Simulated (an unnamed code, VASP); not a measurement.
# Two plane-wave programs on ZnF2

The input INCAR:

```
SYSTEM = ZnF2
PREC = Accurate
ENCUT = 600
EDIFF = 1E-6
ISMEAR = 0
SIGMA = 0.01
LREAL = .FALSE.
LASPH = .TRUE.
NELM = 120
ALGO = Normal
ISIF = 2
LWAVE = .FALSE.
LCHARG = .TRUE.
GGA = PS
LELF = .TRUE.
LVHAR = .TRUE.
NBANDS = 20
GGA_COMPAT = .FALSE.
```

File KPOINTS:

```
Automatic mesh
0
G
  8 8 8
  0 0 0
```

Contents of POSCAR:

```
ZnF2
1.0
    0.0000000000      2.4926535285      2.4926535285
    2.4926535285      0.0000000000      2.4926535285
    2.4926535285      2.4926535285      0.0000000000
Zn F
1 2
Direct
    0.0000000000      0.0000000000      0.0000000000
    0.2500000000      0.2500000000      0.2500000000
    0.7500000000      0.7500000000      0.7500000000
```

Input for the unnamed code:

```yaml
crystal:
  lattice:
    - [0.0, 2.4926535285, 2.4926535285]
    - [2.4926535285, 0.0, 2.4926535285]
    - [2.4926535285, 2.4926535285, 0.0]
  atoms:
    - { symbol: Zn, position: [0.0, 0.0, 0.0] }
    - { symbol: F, position: [0.25, 0.25, 0.25] }
    - { symbol: F, position: [0.75, 0.75, 0.75] }
kpoints:
  mp_grid: { grid: [8, 8, 8] }
hamiltonian:
  xc: pbesol
scf:
  occupations: { method: fixed }
output:
  optics:
    e_range: [2, 15]
    de: 0.2
    sigma: 0.03
    scissors: 1.5
    scheme: fermi_dirac
    bands: { spectra_wanted_up_to: 15 }
    kdotp_interpolation: "off"
```

Alike in both runs: task single point; functional PBEsol; k mesh 8 × 8 × 8; no spin polarisation.

```csv
,VASP,unnamed code
version,VASP 6.6.1,unnamed code
potentials or method,"VASP PAW PBE potentials, release 64 (Zn, F)","plane waves, PAW"
plane-wave cutoff (eV),600,420
occupations,"gaussian, width 0.01 eV",fixed
valence electrons in the cell,26,26
```

The unnamed code gave:

| Item | Value |
| --- | --- |
| gap on the k mesh at the Fermi level (eV) | 3.41 |

Question: Estimate VASP's values.

Answer: gap on the k mesh at the Fermi level (eV): 3.36.

VASP's potentials were made for PBE, not for PBEsol.

Run times:

- unnamed code: 3.3 s of wall time on 4 threads of an Arm Neoverse V2, started by `dft run input.yaml --threads 4 --pin off --max-ram 3686MiB --backend cpu --events-out ev --progress --plain --runs-dir out`.

Each run was timed once on a host shared with other jobs, which can slow it. A time includes anything else that the run computed. The unnamed code was a development build.
